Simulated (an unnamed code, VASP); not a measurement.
## BaTiO3: VASP beside the unnamed code

File INCAR:

```
ALGO = Normal
EDIFF = 1E-6
ENCUT = 1340
GGA = PE
GGA_COMPAT = False
ISIF = 2
ISMEAR = 0
LASPH = True
LCHARG = False
LDAU = True
LDAUJ = 0 0 0
LDAUL = -1 2 -1
LDAUPRINT = 1
LDAUTYPE = 2
LDAUU = 0 4 0
LMAXMIX = 4
LREAL = False
LWAVE = False
NBANDS = 28
NELM = 200
PREC = Accurate
SIGMA = 0.05
```

KPOINTS

```
k-points
0
Gamma
  6 6 6
```

POSCAR

```
BaTiO3
1.0
    4.0082194557      0.0000000000      0.0000000000
    0.0000000000      2.8732814668      2.8859183815
    0.0000000000     -2.8732814668      2.8859183815
Ba Ti O
1 1 3
Direct
    0.0000000000      0.0080771855      0.0080771855
    0.5000000000      0.5197092867      0.5197092867
    0.0000000000      0.4916268346      0.4916268346
    0.5000000000      0.4938075389      0.9829991543
    0.5000000000      0.9829991543      0.4938075389
```

Input for the unnamed code:

```yaml
crystal:
  lattice:
    - [4.0082194746, 0.0, 0.0]
    - [0.0, 2.8732814721, 2.8859183788]
    - [0.0, -2.8732814721, 2.8859183788]
  atoms:
    - { symbol: Ba, position: [0.0, 0.0080771845, 0.0080771845] }
    - { symbol: Ti, position: [0.5, 0.5197092871, 0.5197092871] }
    - { symbol: O, position: [0.0, 0.491626839, 0.491626839] }
    - { symbol: O, position: [0.5, 0.4938075372, 0.9829991522] }
    - { symbol: O, position: [0.5, 0.9829991522, 0.4938075372] }
basis:
  ecutwfc: 420
kpoints:
  mp_grid: { grid: [6, 6, 6] }
hamiltonian:
  xc: pbe
  hubbard: { sites: [{ species: Ti, l: d, u_eff: 4.0 }] }
scf:
  occupations: { method: gaussian, width: 0.05 }
output:
  forces: true
  stress: true
  eigenvalues: true
```

Alike in both runs: task single point; functional PBE; k mesh 6 × 6 × 6; occupations gaussian, width 0.05 eV; no spin polarisation; Hubbard terms Ti d U = 4.0 eV.

|  | VASP | unnamed code |
| --- | --- | --- |
| version | VASP 6.6.1 | unnamed code |
| potentials or method | VASP PAW PBE potentials, release 64 (Ba_sv, Ti_sv, O_h) | scalar-relativistic, plane waves, PAW |
| plane-wave cutoff (eV) | 1340 | 420 |
| valence electrons in the cell | 40 | 40 |

The unnamed code gave:

- gap on the k mesh at the Fermi level (eV): 2.52
- least direct gap on the mesh (eV): 2.93
- pressure (GPa): 0.0
- traceless stress, the component that is largest in VASP (GPa): -0.01
- rms of the force components (eV/Å): 0.002

Task: Which values does VASP return?

Result: gap on the k mesh at the Fermi level (eV): 2.50; least direct gap on the mesh (eV): 2.92; pressure (GPa): 3.3; traceless stress, the component that is largest in VASP (GPa): 0.28; rms of the force components (eV/Å): 0.210.

The programs project onto different local orbitals, so the same U acts differently, and such runs can settle in different states. Atom by atom the forces differ by 0.211 eV/Å (rms over components).

Spin-orbit coupling is off throughout.

Time and hardware:

|  | VASP | unnamed code |
| --- | --- | --- |
| wall time | not given | 17 s |
| run on | 1 core | 1 thread |
| processor | Intel Xeon Platinum 8488C (Sapphire Rapids) | Intel Xeon Platinum 8259CL (Skylake/Cascade Lake) |
| launch command | `mpirun -np 1 vasp_std > vasp.out` | `dft run input.yaml --threads 1 --pin off --max-ram 2560MiB --backend cpu --events-out ev --progress --plain --runs-dir out` |

Each time is that of a single run on a shared host, so it is rough. A time includes anything else that the run computed. The unnamed code was a development build. These times show the scale of the cost.
